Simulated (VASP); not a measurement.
# Cd2P (P-1) in VASP: single point with r2SCAN

Aim: the single point of Cd2P with r2SCAN.

All numbers are computed with VASP 6.6.1; they aren't measurements. Logs are shortened: lines on timing, memory, paths and dates and some standing lists are left out, and cuts for length are marked.

### 1 The cell of the first run

The typed cell holds 6 atoms: a = 3.818 Å, b = 6.029 Å, c = 6.287 Å, α = 80.75°, β = 73.85°, γ = 81.78°.

### 2 Single point, r2SCAN

Input file POSCAR:

```
Cd2P
1.0
    3.8180350000      0.0000000000      0.0000000000
    0.8619550000      5.9668070000      0.0000000000
    1.7488070000      0.7684850000      5.9900100000
P Cd
2 4
Direct
    0.6070000000      0.1395000000      0.9628000000
    0.3930000000      0.8605000000      0.0372000000
    0.4423900000      0.2283400000      0.6624500000
    0.5576100000      0.7716600000      0.3375500000
    0.1823900000      0.3085000000      0.1942400000
    0.8176100000      0.6915000000      0.8057600000
```

Input file INCAR.step1:

```
  PREC = Accurate
  ENCUT = 700
  ISMEAR = -1
  SIGMA = 0.1
  LREAL = F
  LASPH = T
  NELM = 120
  NBANDS = 54
  GGA = PE
  ALGO = Normal
  EDIFF = 1E-5
  LWAVE = T
  LCHARG = F
  GGA_COMPAT = F
```

Input file INCAR.step2:

```
  PREC = Accurate
  ENCUT = 700
  EDIFF = 1E-6
  ISMEAR = -1
  SIGMA = 0.1
  LREAL = F
  LASPH = T
  NELM = 120
  ALGO = Normal
  ISIF = 2
  LWAVE = F
  LCHARG = F
  METAGGA = R2SCAN
  LMIXTAU = T
  NBANDS = 54
  ISTART = 1
  GGA_COMPAT = F
```

Input file KPOINTS:

```
Automatic mesh
0
Gamma
  5 3 3
  0.5 0 0.5
```

Potentials or basis: VASP PAW PBE potentials, release 64 (P, Cd_sv_GW).

The run is started by

```console
cat potpaw_PBE.64/P/POTCAR potpaw_PBE.64/Cd_sv_GW/POTCAR > POTCAR
cp INCAR.step1 INCAR
mpirun -np 1 vasp_std > vasp.out
cp INCAR.step2 INCAR
mpirun -np 1 vasp_std > vasp.out
```

OUTCAR:

```text
PREC = Accurate
   ENCUT = 700
   EDIFF = 1E-6
   ISMEAR = -1
   LREAL = F
   LASPH = T
   NELM = 120
   ISIF = 2
   METAGGA = R2SCAN
   ISTART = 1

 ion  position               nearest neighbor table
   1  0.607  0.139  0.963-   2 1.91   5 2.12   3 2.12
   2  0.393  0.861  0.037-   1 1.91   6 2.12   4 2.12
   3  0.442  0.228  0.662-   1 2.12
   4  0.558  0.772  0.338-   2 2.12
   5  0.182  0.309  0.194-   1 2.12
   6  0.818  0.691  0.806-   2 2.12

  LATTYP: Found a triclinic cell.
 ALAT       =     3.8180350000
 B/A-ratio  =     1.7440695112
 C/A-ratio  =     1.6467157522
 COS(alpha) =     0.0139542990
 COS(beta)  =     0.2781527371
 COS(gamma) =     0.4439279484

  Lattice vectors:

 A1 = (  -3.8180350000,   0.0000000000,   0.0000000000)
 A2 = (  -2.9560800000,   5.9668070000,   0.0000000000)
 A3 = (  -1.7488070000,  -0.7684850000,  -5.9900100000)

Analysis of symmetry for initial positions (statically):
=====================================================================
 Subroutine PRICEL returns:
 Original cell was already a primitive cell.

 Routine SETGRP: Setting up the symmetry group for a
 triclinic supercell.

 Subroutine GETGRP returns: Found  2 space group operations
 (whereof  2 operations were pure point group operations)
 out of a pool of  2 trial point group operations.

The static configuration has the point symmetry S_2 .

Analysis of symmetry for dynamics (positions and initial velocities):
=====================================================================
 Subroutine PRICEL returns:
 Original cell was already a primitive cell.

 Routine SETGRP: Setting up the symmetry group for a
 triclinic supercell.

 Subroutine GETGRP returns: Found  2 space group operations
 (whereof  2 operations were pure point group operations)
 out of a pool of  2 trial point group operations.

The dynamic configuration has the point symmetry S_2 .

 Subroutine INISYM returns: Found  2 space group operations
 (whereof  2 operations are pure point group operations),
 and found     1 'primitive' translations

----------------------------------------------------------------------------------------

                                     Primitive cell

  volume of cell :     136.4613

  direct lattice vectors                    reciprocal lattice vectors
     3.818035000  0.000000000  0.000000000     0.261914833 -0.037835781 -0.071612946
     0.861955000  5.966807000  0.000000000     0.000000000  0.167593824 -0.021501356
     1.748807000  0.768485000  5.990010000     0.000000000  0.000000000  0.166944629

  length of vectors
     3.818035000  6.028743832  6.287218377     0.274152038  0.168967447  0.166944629

  position of ions in fractional coordinates (direct lattice)
     0.607000000  0.139500000  0.962800000
     0.393000000  0.860500000  0.037200000
     0.442390000  0.228340000  0.662450000
     0.557610000  0.771660000  0.337550000
     0.182390000  0.308500000  0.194240000
     0.817610000  0.691500000  0.805760000

  ion indices of the primitive-cell ions
   primitive index   ion index
                 1           1
                 2           2
                 3           3
                 4           4
                 5           5
                 6           6

----------------------------------------------------------------------------------------

 KPOINTS: Automatic mesh

Automatic generation of k-mesh.
 Grid dimensions read from file:
 generate k-points for:    5    3    3

 Generating k-lattice:

  Cartesian coordinates                     Fractional coordinates (reciprocal lattice)
     0.052382967 -0.007567156 -0.014322589     0.200000000  0.000000000  0.000000000
     0.000000000  0.055864608 -0.007167119     0.000000000  0.333333333 -0.000000000
     0.000000000  0.000000000  0.055648210     0.000000000  0.000000000  0.333333333

  Length of vectors
     0.054830408  0.056322482  0.055648210

  Shift w.r.t. Gamma in fractional coordinates (k-lattice)
     0.500000000  0.000000000  0.500000000

 Subroutine IBZKPT returns following result:
 ===========================================

 Found     23 irreducible k-points:

 Following reciprocal coordinates:
            Coordinates               Weight
  0.100000 -0.000000  0.166667      2.000000
  0.300000  0.000000  0.166667      2.000000
  0.500000  0.000000  0.166667      2.000000
 -0.300000  0.000000  0.166667      2.000000
 -0.100000  0.000000  0.166667      2.000000
  0.100000  0.333333  0.166667      2.000000
[... 15 lines left out ...]
 -0.300000  0.333333  0.500000      2.000000
 -0.100000  0.333333  0.500000      2.000000
   k-points           NKPTS =     23   k-points in BZ     NKDIM =     23   number of bands    NBANDS=     54
   number of dos      NEDOS =    301   number of ions     NIONS =      6
   total plane-waves  NPLWV = 104976
   dimension x,y,z NGX =    36 NGY =   54 NGZ =   54
   dimension x,y,z NGXF=    72 NGYF=  108 NGZF=  108
   ions per type =               2   4
   NGX,Y,Z   is equivalent  to a cutoff of  15.68, 14.89, 14.28 a.u.
   NGXF,Y,Z  is equivalent  to a cutoff of  31.35, 29.78, 28.56 a.u.
 SYSTEM =  unknown system
   PREC   = accura    normal or accurate (medium, high low for compatibility)
   ISTART =      1    job   : 0-new  1-cont  2-samecut
   ICHARG =      0    charge: 1-file 2-atom 10-const
   ISPIN  =      1    spin polarized calculation?
   LNONCOLLINEAR =      F non collinear calculations
   LSORBIT =      F    spin-orbit coupling
   LASPH  =      T    aspherical Exc in radial PAW
   ENCUT  =  700.0 eV  51.45 Ry    7.17 a.u.   8.24 13.01 13.56*2*pi/ulx,y,z
   NELM   =    120;   NELMIN=  2; NELMDL=  0     # of ELM steps
   EDIFF  = 0.1E-05   stopping-criterion for ELM
   LREAL  =      F    real-space projection
   EDIFFG = 0.1E-04   stopping-criterion for IOM
   NSW    =      0    number of steps for IOM
   IBRION =     -1    ionic relax: 0-MD 1-quasi-New 2-CG
   NFREE  =      0    steps in history (QN), initial steepest desc. (CG)
   ISIF   =      2    stress and relaxation
   ISYM   =      2    0-nonsym 1-usesym 2-fastsym
   POTIM  = 0.5000    time-step for ionic-motion
   TEBEG  =    0.0;   TEEND  =   0.0 temperature during run
   PSTRESS=    0.0 pullay stress
   NELECT =      90.0000    total number of electrons
   NUPDOWN=      -1.0000    fix difference up-down
   EMIN   =  10.00;   EMAX   =-10.00  energy-range for DOS
   EFERMI =   0.00;   METHOD = LEGACY
   ISMEAR =    -1;   SIGMA  =   0.10  broadening in eV -4-tet -1-fermi 0-gaus
   EFERMI_NEDOS =   21; number of points for ismear=-14 and -15
   IALGO  =     38    algorithm
   IMIX   =      4    mixing-type and parameters
     AMIX     =   0.40;   BMIX     =  1.00
     AMIX_MAG =   1.60;   BMIX_MAG =  1.00
  volume/ion in A,a.u.               =      22.74       153.48
  Fermi-wavevector in a.u.,A,eV,Ry     =   1.425014  2.692886 27.628880  2.030665
  Thomas-Fermi vector in A             =   2.545444
   LORBIT       =      0    0 simple, 1 ext, 2 COOP (PROOUT), +10 PAW based schemes
   METAGGA = R2SCAN    functional components
   LHFCALC =     F    Hartree Fock is set to
   AEXX    =    0.0000 exact exchange contribution
   IVDW    =     0    specifies the selected vdW correction
   LEPSILON=     F    determine dielectric tensor
   LRPA    =     F    only Hartree local field effects (RPA)
 non-spin polarized calculation
  energy-cutoff  :      700.00
  volume of cell :      136.46
 maximum number of plane-waves:      5760
 NGX is ok and might be reduce to    36

 number of electron      89.9999992 magnetization

 Free energy of the ion-electron system (eV)
  ---------------------------------------------------
  ext. energy  EPLUGINS =         0.00000000
  ---------------------------------------------------
  free energy    TOTEN  =       -92.03601781 eV

  energy without entropy =      -91.97328430  energy(sigma->0) =      -92.00465106

 E-fermi :   5.4969     XC(G=0): -10.8001

 val. band max:        5.4877510310   @ k =   0.5000   0.0000   0.5000
 cond. band min:       5.5022457283   @ k =   0.1000   0.3333   0.5000
 fundamental gap:      0.0144946972
 Fermi energy:         5.4969121909

 k-point     1 :       0.1000   -0.0000    0.1667
  band No.  band energies     occupation
      1    -100.8000      2.00000
      2    -100.7999      2.00000
      3    -100.7217      2.00000
      4    -100.7216      2.00000
      5     -61.0468      2.00000
      6     -61.0467      2.00000
[... 46 lines left out ...]
     53      11.7529      0.00000
     54      12.0120      0.00000

 k-point     2 :       0.3000    0.0000    0.1667
  band No.  band energies     occupation
      1    -100.8000      2.00000
      2    -100.7999      2.00000
      3    -100.7217      2.00000
      4    -100.7216      2.00000
      5     -61.0469      2.00000
      6     -61.0468      2.00000
[... 46 lines left out ...]
     53      11.3076      0.00000
     54      11.6003      0.00000

 k-point     3 :       0.5000    0.0000    0.1667
  band No.  band energies     occupation
      1    -100.8000      2.00000
      2    -100.7999      2.00000
      3    -100.7217      2.00000
      4    -100.7216      2.00000
      5     -61.0469      2.00000
      6     -61.0468      2.00000
[... 46 lines left out ...]
     53      10.8299      0.00000
     54      11.4155      0.00000
[... 1027 lines left out ...]
 k-point    22 :      -0.3000    0.3333    0.5000
  band No.  band energies     occupation
      1    -100.8000      2.00000
      2    -100.7999      2.00000
      3    -100.7216      2.00000
      4    -100.7216      2.00000
      5     -61.0469      2.00000
      6     -61.0467      2.00000
[... 46 lines left out ...]
     53      10.2295      0.00000
     54      11.2730      0.00000

 k-point    23 :      -0.1000    0.3333    0.5000
  band No.  band energies     occupation
      1    -100.8000      2.00000
      2    -100.7999      2.00000
      3    -100.7217      2.00000
      4    -100.7216      2.00000
      5     -61.0467      2.00000
      6     -61.0466      2.00000
[... 46 lines left out ...]
     53      11.1877      0.00000
     54      12.0880      0.00000

------------------------ aborting loop because EDIFF is reached ----------------------------------------

  FORCE on cell =-STRESS in cart. coord.  units (eV):
  Direction    XX          YY          ZZ          XY          YZ          ZX
  --------------------------------------------------------------------------------------
  -------------------------------------------------------------------------------------
  Total       13.4337900     17.3193842     27.3745998     -3.9220563      3.0965016      0.4395600
  in kB      157.7246942    203.3450414    321.4022543    -46.0484447     36.3556942      5.1608267
  external PRESSURE =     227.4906633 kB  Pullay stress =       0.0000000 kB

 VOLUME and BASIS-vectors are now :
 -----------------------------------------------------------------------------
  energy-cutoff  :      700.00
  volume of cell :      136.46
      direct lattice vectors                 reciprocal lattice vectors
     3.818035000  0.000000000  0.000000000     0.261914833 -0.037835781 -0.071612946
     0.861955000  5.966807000  0.000000000     0.000000000  0.167593824 -0.021501356
     1.748807000  0.768485000  5.990010000     0.000000000  0.000000000  0.166944629

 POSITION                                       TOTAL-FORCE (eV/Angst)
 -----------------------------------------------------------------------------------
      4.12154      1.57227      5.76718         8.068074      1.314019     -0.647335
      2.30726      5.16303      0.22283        -8.068074     -1.314019      0.647335
      3.04438      1.87154      3.96808        -2.975560      1.332679     -5.899049
      3.38442      4.86375      2.02193         2.975560     -1.332679      5.899049
      1.30197      1.99003      1.16350        -2.968267      3.642625      4.615314
      5.12682      4.74526      4.82651         2.968267     -3.642625     -4.615314
 -----------------------------------------------------------------------------------
    total drift:                               -0.000000     -0.000000     -0.000000

  FREE ENERGIE OF THE ION-ELECTRON SYSTEM (eV)
  ---------------------------------------------------
  free  energy   TOTEN  =       -92.0360178150 eV

  energy  without entropy=      -91.9732842961  energy(sigma->0) =      -92.00465106
```

Wall time 53 min (1 thread of AMD EPYC, shared host); peak memory 0.46 GiB.

Results:

```
Free energy            : -92.0360 eV
Pressure               : 22.7 GPa
Largest force          : 8.200 eV/Å
Band gap on the k mesh : zero (bands 45 and 46 overlap by 0.78 eV)
```

Forces in eV/Å, atoms in the order of the input:
```
P    8.068  1.314 -0.647
P   -8.068 -1.314  0.647
Cd  -2.976  1.333 -5.899
Cd   2.976 -1.333  5.899
Cd  -2.968  3.643  4.615
Cd   2.968 -3.643 -4.615
```

Caveat: the stress differs along the axes, from 16 to 32 GPa; the PAW data sets were made with another functional, which shifts forces and pressure a little.
